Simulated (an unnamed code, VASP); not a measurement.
# One calculation of SnO2, two programs

```
Sn O
1.0
    -1.98611    1.83715    5.09017
     1.98611   -1.83715    5.09017
     1.98611    1.83715   -5.09017
Sn O
2 4
Cartesian
  0.0000 1.8372 2.5451
  0.0000 0.0000 0.0000
  0.0000 0.0000 8.1137
  0.0000 1.8372 4.6117
  0.0000 0.0000 2.0666
  0.0000 1.8372 0.4785
```

Change from the starting cell: strain -0.0750 x Voigt [0, 1, 0, 0, 0, 0], atoms carried along.

Alike in both runs: task single point; functional LDA; k mesh 10 × 10 × 10; occupations gaussian, width 0.05 eV; no spin polarisation.

|  | VASP | unnamed code |
| --- | --- | --- |
| version | VASP 6.6.1 | unnamed code |
| potentials or method | VASP PAW LDA potentials, release 64 (Sn_d, O) | scalar-relativistic, plane waves, PAW |
| plane-wave cutoff (eV) | 520 | 420 |
| valence electrons in the cell | 52 | 52 |

The unnamed code gave:

- gap on the k mesh at the Fermi level (eV): 2.49
- least direct gap on the mesh (eV): 2.57
- pressure (GPa): 19.0
- traceless stress, the component that is largest in VASP (GPa): 23.21
- rms of the force components (eV/Å): 0.756

Problem. Which values does VASP return?

Solution. gap on the k mesh at the Fermi level (eV): 2.53; least direct gap on the mesh (eV): 2.61; pressure (GPa): 20.1; traceless stress, the component that is largest in VASP (GPa): 23.21; rms of the force components (eV/Å): 0.754.

LDA's correlation is that of Perdew and Zunger in VASP and of Perdew and Wang (1992) in the unnamed code. Atom by atom the forces differ by 0.017 eV/Å (rms over components).

Run times:

- unnamed code: 21 s of wall time on 1 thread of a virtual AMD Turin (Zen 5), started by `dft run input.yaml --threads 1 --pin off --max-ram 2560MiB --backend cpu --events-out ev --progress --plain --runs-dir out`.

Each run was timed once on a shared host, so it is rough. A run may also have computed things that aren't shown. The unnamed code was a development build. These times show the scale of the cost.
